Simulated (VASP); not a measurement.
Input of a VASP 6.6.1 run:

File INCAR:

```
SYSTEM = Sr4CaTi3O12
PREC = Accurate
ENCUT = 520
EDIFF = 1E-6
ISMEAR = -1
SIGMA = 0.05
LREAL = Auto
LASPH = .TRUE.
NELM = 150
ALGO = Normal
ISIF = 2
LWAVE = .FALSE.
LCHARG = .FALSE.
ISPIN = 2
MAGMOM = 0 0 0 0 0 0 0 0 0.167 0.167 0 0 0 0 0 0 0.167 0.167 0 0 0 0 0 0 0.167 0.167 0 0 0.167 0.167 0 0 0.167 0.167 0.167 0.167 0 0 0 0
LORBIT = 11
NUPDOWN = 2.0
LMAXMIX = 4
GGA = PS
ISYM = 0
NBANDS = 188
```

KPOINTS

```
Automatic mesh
0
Gamma
  1 1 1
  0.25 0.25 0.25
```

File POSCAR:

```
Sr4CaTi3O12
1.0
    7.7828210000      0.0000000000      0.0000000000
    0.0000000000      7.7828210000      0.0000000000
    0.0000000000      0.0000000000      7.7828210000
Sr Ca Ti O
8 2 6 24
Direct
    0.9984310000      0.9928760000      0.9978630000
    0.9958090000      0.9593850000      0.5010510000
    0.9967140000      0.5092680000      0.0004090000
    0.9939750000      0.5395370000      0.4992470000
    0.4990510000      0.9946900000      0.9994960000
    0.5126830000      0.9795500000      0.5037540000
    0.4977600000      0.5059620000      0.0044260000
    0.5138070000      0.5183490000      0.5001570000
    0.2481940000      0.2470840000      0.2695120000
    0.2436080000      0.2524900000      0.7328360000
    0.2503190000      0.7451520000      0.2445380000
    0.2527960000      0.7549910000      0.7550150000
    0.7575170000      0.2503160000      0.2378820000
    0.7525820000      0.2500590000      0.7669980000
    0.7469430000      0.7517510000      0.2437260000
    0.7488710000      0.7490530000      0.7567870000
    0.3136280000      0.2483230000      0.9997820000
    0.0529970000      0.2496080000      0.4997030000
    0.2425020000      0.7526820000      0.9997470000
    0.2614150000      0.7470360000      0.4998400000
    0.6834420000      0.2512650000      0.0021150000
    0.8639260000      0.2494230000      0.4983680000
    0.7637930000      0.7484040000      0.0002550000
    0.7430680000      0.7510690000      0.5005390000
    0.9831840000      0.2523810000      0.1723750000
    0.9762190000      0.2516820000      0.8247420000
    0.0022860000      0.7456860000      0.2524060000
    0.9985930000      0.7498660000      0.7486720000
    0.5378240000      0.2471750000      0.3438270000
    0.5263600000      0.2495770000      0.6639300000
    0.5069610000      0.7554060000      0.2315060000
    0.5038150000      0.7502010000      0.7693320000
    0.2585940000      0.9774660000      0.3032480000
    0.2525740000      0.9832730000      0.7158060000
    0.2702480000      0.5160270000      0.2742360000
    0.2538460000      0.5224140000      0.6975210000
    0.7585400000      0.9985370000      0.2444300000
    0.7485270000      0.9990700000      0.7561720000
    0.7501650000      0.5015660000      0.2479340000
    0.7492180000      0.5011600000      0.7511980000
```

Potentials or basis: VASP PAW PBE potentials, release 64 (Sr_sv, Ca_sv, Ti_sv, O).

The run is started by

```bash
$ cat potpaw_PBE.64/Sr_sv/POTCAR potpaw_PBE.64/Ca_sv/POTCAR potpaw_PBE.64/Ti_sv/POTCAR potpaw_PBE.64/O/POTCAR > POTCAR
$ mpirun -np 1 vasp_std > vasp.out
```

Q: What does it give for the pressure?

A: 11.7 GPa.

Q: What does it give for the largest force?

A: 0.214 eV/Å.

Forces in eV/Å, atoms in the order of the input:
```
Sr   0.014 -0.014  0.035
Sr  -0.017 -0.053 -0.025
Sr   0.057  0.030  0.005
Sr  -0.016  0.053  0.034
Sr  -0.010  0.011 -0.013
Sr   0.007  0.000 -0.003
Sr  -0.046 -0.013 -0.005
Sr   0.021  0.029 -0.016
Ca   0.054 -0.053 -0.037
Ca   0.017  0.088  0.019
Ti   0.012  0.152  0.052
Ti  -0.001 -0.138  0.020
Ti   0.106  0.021 -0.109
Ti  -0.192  0.002 -0.090
Ti   0.043 -0.038  0.049
Ti   0.009 -0.012 -0.019
O    0.029 -0.020  0.076
O    0.197  0.016 -0.017
O   -0.004 -0.003 -0.005
O    0.011  0.025 -0.016
O    0.033  0.009 -0.035
O   -0.210 -0.014  0.029
O   -0.006 -0.012 -0.019
O   -0.005  0.006 -0.005
O   -0.164 -0.027  0.135
O    0.157  0.005  0.002
O   -0.040  0.009 -0.041
O    0.004  0.008  0.016
O   -0.195 -0.043 -0.020
O    0.196  0.026 -0.005
O   -0.022 -0.017 -0.008
O   -0.013  0.000 -0.007
O   -0.026 -0.033 -0.011
O    0.030  0.024 -0.007
O   -0.038 -0.026  0.033
O    0.013 -0.032  0.003
O   -0.043  0.006  0.034
O    0.035 -0.006 -0.023
O    0.018  0.014 -0.035
O   -0.016  0.021  0.028
```

Caveat: the k points lie up to 0.40 Å⁻¹ apart; the PAW data sets were made with another functional, which shifts forces and pressure a little; the total moment is fixed, so each spin has its own Fermi level and the state may be an excited one.

Timing: the PBEsol single point behind this (40 atoms in its input) took 44 min (wall time) on one MPI rank of virtual AMD Turin. The host was shared, so the time is rough.
